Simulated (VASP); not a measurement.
The system is ZnSnN2.

```
CELL_PARAMETERS angstrom
2.98845 0.00000 0.00000
0.00000 2.98845 0.00000
0.00000 0.00000 5.87430
ATOMIC_POSITIONS crystal
Zn 0.00000 0.00000 0.00000
Sn 0.00000 0.00000 0.50000
N 0.50000 0.50000 0.25007
N 0.50000 0.50000 0.74993
```

The cell was generated, and may not be a known phase.

- Program: VASP 6.6.1
- Task: relaxation of cell and atoms
- Functional: PBE
- Potentials or basis: VASP PAW PBE potentials, release 64 (Zn, Sn_d, N)
- Cutoff: 600 eV
- k mesh: 5 × 5 × 3
- Occupations: gaussian, width 0.15 eV
- Spin: no spin polarisation

At the start: pressure -9.2 GPa; volume 13.12 Å³/atom.

**Question.** How do energy, volume and symmetry change on relaxing?

**Answer.** Over 5 steps the energy falls by 43.1 meV/atom and the volume is 12.00 Å³/atom (-8.5 %); space group P4/mmm (No. 123, to 0.1 Å) before and after.

Step by step:
```tsv
step	energy change (eV)	largest force (eV/Å)	pressure (GPa)	volume (Å³)
1	0.0000	0.3987	-9.17	52.46
2	-0.1581	0.0888	3.24	46.96
3	-0.1654	0.1317	0.79	47.81
4	-0.1723	0.0803	0.24	47.97
5	-0.1724	0.0770	0.20	47.99
```

Final structure:
```
Zn Sn N
1.0
     2.93569    0.00000    0.00000
     0.00000    2.93569    0.00000
     0.00000    0.00000    5.56810
Zn Sn N
1 1 2
Direct
  0.00000 0.00000 0.00000
  0.00000 0.00000 0.50000
  0.50000 0.50000 0.25414
  0.50000 0.50000 0.74586
```

Caveat: the k points lie up to 0.43 Å⁻¹ apart in the final cell; the relaxation stopped at a loose force limit of 0.08 eV/Å, so its end isn't a converged minimum.

Time and hardware: the PBE cell relaxation behind this (4 atoms in its input) took 2.2 min on one MPI rank of Intel Xeon 8481C. The command was `mpirun -np 1 vasp_std > vasp.out`. The host was shared with other jobs, which can slow a run.
